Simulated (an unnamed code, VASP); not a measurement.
## Al2O3: VASP beside the unnamed code

```
CELL_PARAMETERS angstrom
2.40430 1.38812 4.37491
-2.40430 1.38812 4.37491
0.00000 -2.77625 4.37491
ATOMIC_POSITIONS crystal
Al 0.64787 0.64787 0.64787
Al 0.85213 0.85213 0.85213
Al 0.14787 0.14787 0.14787
Al 0.35213 0.35213 0.35213
O 0.44384 0.05616 0.75000
O 0.94384 0.25000 0.55616
O 0.05616 0.75000 0.44384
O 0.75000 0.44384 0.05616
O 0.25000 0.55616 0.94384
O 0.55616 0.94384 0.25000
```

Alike in both runs: functional PBE; k mesh 6 × 6 × 6; occupations gaussian, width 0.02 eV; no spin polarisation.

The unnamed code relaxed the structure, and its values are those at the end. VASP's run is a single point on that final structure, the one shown.

|  | VASP | unnamed code |
| --- | --- | --- |
| version | VASP 6.6.1 | unnamed code |
| potentials or method | VASP PAW PBE potentials, release 64 (Al, O) | scalar-relativistic, plane waves, PAW |
| plane-wave cutoff (eV) | 520 | 420 |
| valence electrons in the cell | 48 | 48 |

|  | VASP | unnamed code | unnamed code less VASP |
| --- | --- | --- | --- |
| gap on the k mesh at the Fermi level (eV) | 5.85 | 5.85 | +0.004 |
| least direct gap on the mesh (eV) | 5.85 | 5.85 | +0.004 |
| pressure (GPa) | -0.2 | 0.0 | +0.16 |

The functional is the same, so the differences come from potentials, cutoffs and numerics.

Cost of the runs:

|  | VASP | unnamed code |
| --- | --- | --- |
| wall time | not given | 1.9 s |
| run on | 1 core | 8 threads |
| processor | Intel Xeon 6975P-C (Granite Rapids) | Intel Xeon 6975P-C (Granite Rapids) |
| launch command | `mpirun -np 1 vasp_std > vasp.out` | `dft run input.yaml --threads 8 --pin off --max-ram 20480MiB --backend cpu --events-out ev --progress --plain --runs-dir out` |

Each time is that of a single run on a host shared with other jobs, which can slow it. The unnamed code's time covers its whole relaxation, of 4 steps. The unnamed code was a development build. These times show the scale of the cost.
